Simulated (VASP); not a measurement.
A run of VASP 6.6.1:

Contents of POSCAR:

```
In
1.0
    3.3793777732      0.0000000000      0.0000000000
   -1.6896888866      2.9266270006      0.0000000000
    0.0000000000      0.0000000000      5.5816399564
In
2
Direct
    0.6666666667      0.3333333333      0.7500000000
    0.3333333333      0.6666666667      0.2500000000
```

Contents of INCAR.step1:

```
SYSTEM = In
PREC = Accurate ; ENCUT = 520
ISMEAR = -1 ; SIGMA = 0.05
LREAL = .FALSE. ; LASPH = .TRUE.
NELM = 60 ; NBANDS = 20
GGA = PE ; ALGO = Normal
EDIFF = 1E-4 ; LWAVE = .TRUE.
LCHARG = .FALSE.
```

File INCAR.step2:

```
SYSTEM = In
PREC = Accurate ; ENCUT = 520
EDIFF = 1E-6 ; ISMEAR = -1
SIGMA = 0.05 ; LREAL = .FALSE.
LASPH = .TRUE. ; NELM = 60
ALGO = Normal ; ISIF = 2
LWAVE = .FALSE. ; LCHARG = .FALSE.
METAGGA = R2SCAN ; LMIXTAU = .TRUE.
NBANDS = 20 ; ISTART = 1
```

KPOINTS

```
Automatic mesh
0
G
  9 9 5
  0 0 0
```

Potentials or basis: VASP PAW PBE potentials, release 64 (In_d).

Launch:

```sh
$ cat potpaw_PBE.64/In_d/POTCAR > POTCAR
$ cp INCAR.step1 INCAR
$ mpirun -np 1 vasp_std > vasp.out
$ cp INCAR.step2 INCAR
$ mpirun -np 1 vasp_std > vasp.out
```

Hardware: 1 thread of AMD EPYC 7R13 Processor (Zen 3) (shared host).

Question: Estimate the wall time of this run.

Answer: It took 2.1 min on 1 thread of AMD EPYC 7R13 Processor (Zen 3), with other jobs on the host, peak memory 0.16 GiB. Counts: k points 36.
